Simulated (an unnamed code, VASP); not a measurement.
# Ta5N6: VASP beside the unnamed code

```
CELL_PARAMETERS angstrom
5.16478 0.00000 0.00000
-2.58239 4.47283 0.00000
0.00000 0.00000 10.35054
ATOMIC_POSITIONS crystal
Ta 0.33333 0.66667 0.00000
Ta 0.66667 0.33333 0.50000
Ta 0.66667 0.33333 0.00000
Ta 0.33333 0.66667 0.50000
Ta 0.32450 0.00000 0.25000
Ta 0.32450 0.32450 0.75000
Ta 0.00000 0.32450 0.25000
Ta 0.67550 0.00000 0.75000
Ta 0.67550 0.67550 0.25000
Ta 0.00000 0.67550 0.75000
N 0.33818 0.00000 0.62215
N 0.33818 0.33818 0.12215
N 0.00000 0.33818 0.62215
N 0.66182 0.00000 0.12215
N 0.66182 0.66182 0.62215
N 0.00000 0.66182 0.12215
N 0.00000 0.66182 0.37785
N 0.66182 0.66182 0.87785
N 0.66182 0.00000 0.37785
N 0.00000 0.33818 0.87785
N 0.33818 0.33818 0.37785
N 0.33818 0.00000 0.87785
```

Alike in both runs: functional PBEsol; k mesh 6 × 6 × 2; occupations gaussian, width 0.1 eV; no spin polarisation.

The unnamed code relaxed the structure, and its values are those at the end. VASP's run is a single point on that final structure, the one shown.

```csv
,VASP,unnamed code
version,VASP 6.6.1,unnamed code
potentials or method,"VASP PAW PBE potentials, release 64 (Ta_pv, N)","scalar-relativistic, plane waves, PAW"
plane-wave cutoff (eV),520,420
valence electrons in the cell,170,190
```

|  | VASP | unnamed code | unnamed code less VASP |
| --- | --- | --- | --- |
| gap on the k mesh at the Fermi level (eV) | none | none | - |
| pressure (GPa) | 0.9 | 0.0 | -0.89 |
| rms of the force components (eV/Å) | 0.015 | 0.015 | +0.0003 |

VASP's potentials were made for PBE, not for PBEsol. A gap of «none» marks a metal or a gap that the smearing closes. With one functional, cell and mesh, what is left measures potentials, basis and numerics. VASP's potentials hold 170 valence electrons a cell and the unnamed code's 190, so a difference there can come from the potentials and not from the codes.

Neither program's run includes spin-orbit coupling.

Cost of the runs:

- unnamed code: 58 s of wall time on 4 threads of an AMD EPYC (Zen 3), started by `dft run input.yaml --threads 4 --pin off --max-ram 10240MiB --backend cpu --events-out ev --progress --plain --runs-dir out`.

Each time is that of a single run on a host shared with other jobs, which can slow it. The unnamed code's time covers its whole relaxation, of 5 steps. The unnamed code was a development build. These times show the scale of the cost.
